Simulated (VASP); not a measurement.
# CSO in VASP: notebook

Runs on CSO. Level: r2SCAN+D3(BJ). Tasks: single point.

Everything below comes from runs of VASP 6.6.1. Logs are shortened: lines on timing, memory, paths and dates and some standing lists are left out, and cuts for length are marked.

## (1) The cell of the first run

The cell holds a disordered packing, 30 atoms: a = 10.257 Å, b = 10.257 Å, c = 10.257 Å, α = 90.00°, β = 90.00°, γ = 90.00°.

## (2) Single point, r2SCAN+D3(BJ)

POSCAR

```
CSO
1.0
   10.2566880000      0.0000000000      0.0000000000
    0.0000000000     10.2566880000      0.0000000000
    0.0000000000      0.0000000000     10.2566880000
O C S
10 10 10
Direct
    0.4900022307      0.2964699716      0.0367370052
    0.1240263914      0.0630807918      0.3477828320
    0.9400890424      0.5334080553      0.6091050054
    0.0355182882      0.7940672467      0.7146458974
    0.7639210630      0.9368521300      0.8309992465
    0.7292900008      0.2689659664      0.5108764155
    0.6317633918      0.5716757690      0.5364304735
    0.7305379670      0.9495267868      0.3163691827
    0.1572437418      0.3429859619     -0.1277117916
    0.3060442123      0.1185567895      0.9977684804
    0.4958325729      0.3038992704      0.1474647567
    0.1827295517     -0.0305556726      0.3245297117
    0.9102938492      0.5283869413      0.7181265531
    0.1228856723      0.7523578761      0.7719840947
    0.6682664033      0.9430432124      0.8860072569
    0.6601741225      0.2446501249      0.6037329009
    0.5923452093      0.6797223431      0.5396576361
    0.7918540566      0.8518344323      0.3305940475
    0.1652677745      0.3835156144     -0.0216054149
    0.2032234967      0.0835064886      0.9704789694
    0.5251110300      0.3086961405      0.2957289917
    0.2399507521     -0.1687581800      0.3014325872
    0.8708854164      0.5344805263      0.8630173795
    0.2375035684      0.6938399608      0.8471740585
    0.5295861588      0.9630399209      0.9373103676
    0.5807235240      0.2163758905      0.7312594475
    0.5383999201      0.8208790206      0.5486468926
    0.8671415178      0.7233134127      0.3677502913
    0.1675102138      0.4299633566      0.1250403639
    0.0621545669      0.0405101530      0.9421559864
```

INCAR.step1

```
SYSTEM = CSO
PREC     = Accurate       ! precision mode
ENCUT    = 1100           ! plane-wave cutoff, eV
ISMEAR   = -1             ! smearing method
SIGMA    = 0.02           ! smearing width, eV
LREAL    = Auto         
LASPH    = .True.         ! aspherical terms in the spheres
NELM     = 120            ! most SCF steps
NBANDS   = 101            ! bands
GGA      = PE             ! functional
ALGO     = Normal         ! electronic algorithm
EDIFF    = 1E-5           ! SCF threshold, eV
LWAVE    = .True.         ! write WAVECAR
LCHARG   = .False.        ! write CHGCAR
GGA_COMPAT= .False.
```

INCAR.step2

```
SYSTEM = CSO
PREC     = Accurate       ! precision mode
ENCUT    = 1100           ! plane-wave cutoff, eV
EDIFF    = 1E-6           ! SCF threshold, eV
ISMEAR   = -1             ! smearing method
SIGMA    = 0.02           ! smearing width, eV
LREAL    = Auto         
LASPH    = .True.         ! aspherical terms in the spheres
NELM     = 120            ! most SCF steps
ALGO     = Normal         ! electronic algorithm
ISIF     = 2              ! what is computed and relaxed
LWAVE    = .False.        ! write WAVECAR
LCHARG   = .False.        ! write CHGCAR
METAGGA  = R2SCAN         ! meta-GGA
LMIXTAU  = .True.       
IVDW     = 12             ! dispersion correction
VDW_S6   = 1.0          
VDW_S8   = 0.78981345   
VDW_A1   = 0.49484001   
VDW_A2   = 5.73083694   
NBANDS   = 101            ! bands
ISTART   = 1            
GGA_COMPAT= .False.
```

KPOINTS

```
regular mesh
0
Gamma
  1 1 1
  0 0 0
```

Potentials or basis: VASP PAW PBE potentials, release 64 (O_h, C_h, S).

Command:

```console
$ cat potpaw_PBE.64/O_h/POTCAR potpaw_PBE.64/C_h/POTCAR potpaw_PBE.64/S/POTCAR > POTCAR
$ cp INCAR.step1 INCAR
$ mpirun -np 1 vasp_gam > vasp.out
$ cp INCAR.step2 INCAR
$ mpirun -np 1 vasp_gam > vasp.out
```

OUTCAR:

```text
SYSTEM = CSO
   PREC = Accurate
   ENCUT = 1100
   EDIFF = 1E-6
   ISMEAR = -1
   LREAL = Auto
   LASPH = .True.
   NELM = 120
   ISIF = 2
   METAGGA = R2SCAN
   IVDW = 12
   ISTART = 1
 IVDW          = 12

 ion  position               nearest neighbor table
   1  0.490  0.296  0.037-  11 1.14
   2  0.124  0.063  0.348-  12 1.16
   3  0.940  0.533  0.609-  13 1.16
   4  0.036  0.794  0.715-  14 1.15
   5  0.764  0.937  0.831-  15 1.13
   6  0.729  0.269  0.511-  16 1.21
   7  0.632  0.572  0.536-  17 1.18
   8  0.731  0.950  0.316-  18 1.19
   9  0.157  0.343  0.872-  19 1.17
  10  0.306  0.119  0.998-  20 1.15
  11  0.496  0.304  0.147-   1 1.14  21 1.55
  12  0.183  0.969  0.325-   2 1.16  22 1.55
  13  0.910  0.528  0.718-   3 1.16  23 1.54
  14  0.123  0.752  0.772-   4 1.15  24 1.53
  15  0.668  0.943  0.886-   5 1.13  25 1.53
  16  0.660  0.245  0.604-   6 1.21  26 1.57
  17  0.592  0.680  0.540-   7 1.18  27 1.55
  18  0.792  0.852  0.331-   8 1.19  28 1.57
  19  0.165  0.384  0.978-   9 1.17  29 1.58
  20  0.203  0.084  0.970-  10 1.15  30 1.54
  21  0.525  0.309  0.296-  11 1.55
  22  0.240  0.831  0.301-  12 1.55
  23  0.871  0.534  0.863-  13 1.54
  24  0.238  0.694  0.847-  14 1.53
  25  0.530  0.963  0.937-  15 1.53
  26  0.581  0.216  0.731-  16 1.57
  27  0.538  0.821  0.549-  17 1.55
  28  0.867  0.723  0.368-  18 1.57
  29  0.168  0.430  0.125-  19 1.58
  30  0.062  0.041  0.942-  20 1.54

  LATTYP: Found a simple cubic cell.
 ALAT       =    10.2566880000

  Lattice vectors:

 A1 = (  10.2566880000,   0.0000000000,   0.0000000000)
 A2 = (   0.0000000000,  10.2566880000,   0.0000000000)
 A3 = (   0.0000000000,   0.0000000000,  10.2566880000)

Analysis of symmetry for initial positions (statically):
=====================================================================
 Subroutine PRICEL returns:
 Original cell was already a primitive cell.

 Routine SETGRP: Setting up the symmetry group for a
 simple cubic supercell.

 Subroutine GETGRP returns: Found  1 space group operations
 (whereof  1 operations were pure point group operations)
 out of a pool of 48 trial point group operations.

The static configuration has the point symmetry C_1 .

Analysis of symmetry for dynamics (positions and initial velocities):
[... 144 lines left out ...]
   LREAL  =      T    real-space projection
   EDIFFG = 0.1E-04   stopping-criterion for IOM
   NSW    =      0    number of steps for IOM
   IBRION =     -1    ionic relax: 0-MD 1-quasi-New 2-CG
   NFREE  =      0    steps in history (QN), initial steepest desc. (CG)
   ISIF   =      2    stress and relaxation
   ISYM   =      2    0-nonsym 1-usesym 2-fastsym
   POTIM  = 0.5000    time-step for ionic-motion
   TEBEG  =    0.0;   TEEND  =   0.0 temperature during run
   PSTRESS=    0.0 pullay stress
   NELECT =     160.0000    total number of electrons
   NUPDOWN=      -1.0000    fix difference up-down
   EMIN   =  10.00;   EMAX   =-10.00  energy-range for DOS
   EFERMI =   0.00;   METHOD = LEGACY
   ISMEAR =    -1;   SIGMA  =   0.02  broadening in eV -4-tet -1-fermi 0-gaus
   EFERMI_NEDOS =   21; number of points for ismear=-14 and -15
   IALGO  =     38    algorithm
   IMIX   =      4    mixing-type and parameters
     AMIX     =   0.40;   BMIX     =  1.00
     AMIX_MAG =   1.60;   BMIX_MAG =  1.00
  volume/ion in A,a.u.               =      35.97       242.72
  Fermi-wavevector in a.u.,A,eV,Ry     =   0.866512  1.637469 10.215829  0.750842
  Thomas-Fermi vector in A             =   1.984911
   LORBIT       =      0    0 simple, 1 ext, 2 COOP (PROOUT), +10 PAW based schemes
   METAGGA = R2SCAN    functional components
   LHFCALC =     F    Hartree Fock is set to
   AEXX    =    0.0000 exact exchange contribution
   IVDW    =    12    specifies the selected vdW correction
   LEPSILON=     F    determine dielectric tensor
   LRPA    =     F    only Hartree local field effects (RPA)
 non-spin polarized calculation
  energy-cutoff  :     1100.00
  volume of cell :     1079.00
 maximum number of plane-waves:     44600
 NGX is ok and might be reduce to   112
   NGX = 55   NGY = 55   NGZ = 55

 number of electron     160.0000000 magnetization

 Free energy of the ion-electron system (eV)
  ---------------------------------------------------
  ext. energy  EPLUGINS =         0.00000000
  ---------------------------------------------------
  free energy    TOTEN  =      -255.08455599 eV

  energy without entropy =     -255.08455599  energy(sigma->0) =     -255.08455599

 E-fermi :  -3.4993     XC(G=0):  -5.2688

 val. band max:       -4.0741889240   @ k =   0.0000   0.0000   0.0000
 cond. band min:       1.1704245137   @ k =   0.0000   0.0000   0.0000
 fundamental gap:      5.2446134377
 Fermi energy:        -3.4992566664

 k-point     1 :       0.0000    0.0000    0.0000
  band No.  band energies     occupation
      1     -27.1328      2.00000
      2     -27.1011      2.00000
      3     -26.9141      2.00000
      4     -26.8128      2.00000
      5     -26.7699      2.00000
      6     -26.7505      2.00000
[... 84 lines left out ...]
     91       1.5748      0.00000
     92       1.6059      0.00000
 [bands above 92 left out]

------------------------ aborting loop because EDIFF is reached ----------------------------------------

 Edisp (eV)   -0.93518

 E8    (eV) :    -0.2158

  FORCE on cell =-STRESS in cart. coord.  units (eV):
  Direction    XX          YY          ZZ          XY          YZ          ZX
  --------------------------------------------------------------------------------------
  -------------------------------------------------------------------------------------
  Total       4.17365    -5.31332    -3.23423     1.98868     0.38390     1.67025
  in kB       6.19733    -7.88961    -4.80243     2.95294     0.57004     2.48011
  external pressure =       -2.16 kB  Pullay stress =        0.00 kB

 VOLUME and BASIS-vectors are now :
 -----------------------------------------------------------------------------
  energy-cutoff  :     1100.00
  volume of cell :     1079.00
      direct lattice vectors                 reciprocal lattice vectors
    10.256688000  0.000000000  0.000000000     0.097497360  0.000000000  0.000000000
     0.000000000 10.256688000  0.000000000     0.000000000  0.097497360  0.000000000
     0.000000000  0.000000000 10.256688000     0.000000000  0.000000000  0.097497360

 POSITION                                       TOTAL-FORCE (eV/Angst)
 -----------------------------------------------------------------------------------
      5.02580      3.04080      0.37680        -0.411066      0.185128     -2.059594
      1.27210      0.64700      3.56710         0.484626      0.331313     -0.202009
      9.64220      5.47100      6.24740        -0.015175     -0.359224      0.268705
      0.36430      8.14450      7.32990        -0.308974      0.302569     -0.252838
      7.83530      9.60900      8.52330         2.894513     -0.402249     -0.921070
      7.48010      2.75870      5.23990        -2.835193     -1.044133      3.544641
[... 22 lines left out ...]
      1.71810      4.41000      1.28250         0.084328     -0.284087     -1.212232
      0.63750      0.41550      9.66340        -0.450117     -0.265699     -0.215843
 -----------------------------------------------------------------------------------
    total drift:                                0.016657      0.002029      0.001263

  FREE ENERGIE OF THE ION-ELECTRON SYSTEM (eV)
  ---------------------------------------------------
  free  energy   TOTEN  =      -256.0197367410 eV

  energy  without entropy=     -256.0197367410  energy(sigma->0) =     -256.01973674
```

Wall time 39 min (1 thread of Intel Xeon Platinum 8259CL at 2.50GHz (Skylake/Cascade Lake), shared host); peak memory 2.6 GiB.

Results:

```
Free energy                : -256.0197 eV
Pressure                   : -0.2 GPa
Largest force              : 4.658 eV/Å
Dispersion energy per atom : -0.031 eV
```

Forces on the atoms (eV/Å):
```
O   -0.411  0.185 -2.060
O    0.485  0.331 -0.202
O   -0.015 -0.359  0.269
O   -0.309  0.303 -0.253
O    2.895 -0.402 -0.921
O   -2.835 -1.044  3.545
O   -0.709  1.851  0.019
O    1.754 -2.569 -0.050
O    0.296  0.676  0.935
O    0.940  0.223  0.140
C    0.880 -0.101  1.813
C   -0.926 -0.452  0.343
C    0.132  0.443 -0.814
C   -0.575  0.203 -0.437
C   -1.734  0.301  0.009
C    2.574  0.927 -2.520
C    0.512 -1.749  0.199
C   -1.187  1.682  0.496
C   -0.372 -0.195  0.250
C   -0.919 -0.241  0.187
S   -0.338  0.114  0.158
S    0.445  0.125 -0.201
S   -0.228 -0.214  0.550
S    1.007 -0.381  0.617
S   -0.948 -0.197  1.012
S    0.338  0.265 -1.042
S    0.060 -0.200 -0.011
S   -0.447  1.026 -0.603
S    0.084 -0.284 -1.212
S   -0.450 -0.266 -0.216
```

Caveat: the k points lie up to 0.61 Å⁻¹ apart; the PAW data sets were made with another functional, which shifts forces and pressure a little.

(Continued in part 2 of 2.)
